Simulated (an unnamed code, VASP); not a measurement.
**One calculation of CuO, two programs**

```
CELL_PARAMETERS angstrom
2.34465 -1.71340 0.00000
2.34465 1.71340 0.00000
-0.86055 0.00000 5.05944
ATOMIC_POSITIONS crystal
Cu 0.00320 0.49680 0.00000
Cu 0.49680 0.00320 0.50000
O 0.57140 0.40560 0.25370
O 0.40560 0.57140 0.75370
```

Alike in both runs: task single point; functional PBE; k mesh 7 × 7 × 4; occupations gaussian, width 0.05 eV; collinear spin; Hubbard terms Cu d U = 3.0 eV.

```csv
,VASP,unnamed code
version,VASP 6.6.1,unnamed code
potentials or method,"VASP PAW PBE potentials, release 64 (Cu, O)","scalar-relativistic, plane waves, PAW"
plane-wave cutoff (eV),600,420
valence electrons in the cell,34,50
```

```csv
,VASP,unnamed code,unnamed code less VASP
gap on the k mesh at the Fermi level (eV),none,none,-
pressure (GPa),5.4,7.7,+2.32
"traceless stress, the component that is largest in VASP (GPa)",-0.77,-0.59,+0.185
rms of the force components (eV/Å),0.456,0.474,+0.0179
net moment per atom (μB),0.49,0.38,-0.112
size of the moment on the site where the two differ most (μB),0.63,0.48,-0.150
```

The net moments are unlike, so the other rows may belong to different states. Site moments also hang on the region over which each program counts them. The programs project onto different local orbitals, so the same U acts differently, and such runs can settle in different states. Atom by atom the forces differ by 0.026 eV/Å (rms over components). A gap of «none» marks a metal or a gap that the smearing closes. VASP's potentials hold 34 valence electrons a cell and the unnamed code's 50, so a difference there can come from the potentials and not from the codes. The unnamed code's warnings: filled band counts differ across k points, stress scf threshold loose.

Cost of the runs:

- unnamed code: 26 s of wall time on 2 threads of an Arm Neoverse V1, started by `dft run input.yaml --threads 2 --pin off --max-ram 3072MiB --backend cpu --events-out ev --progress --plain --runs-dir out`.

Each run was timed once on a shared host, so it is rough. A time includes anything else that the run computed. The unnamed code was a development build. These times show the scale of the cost.
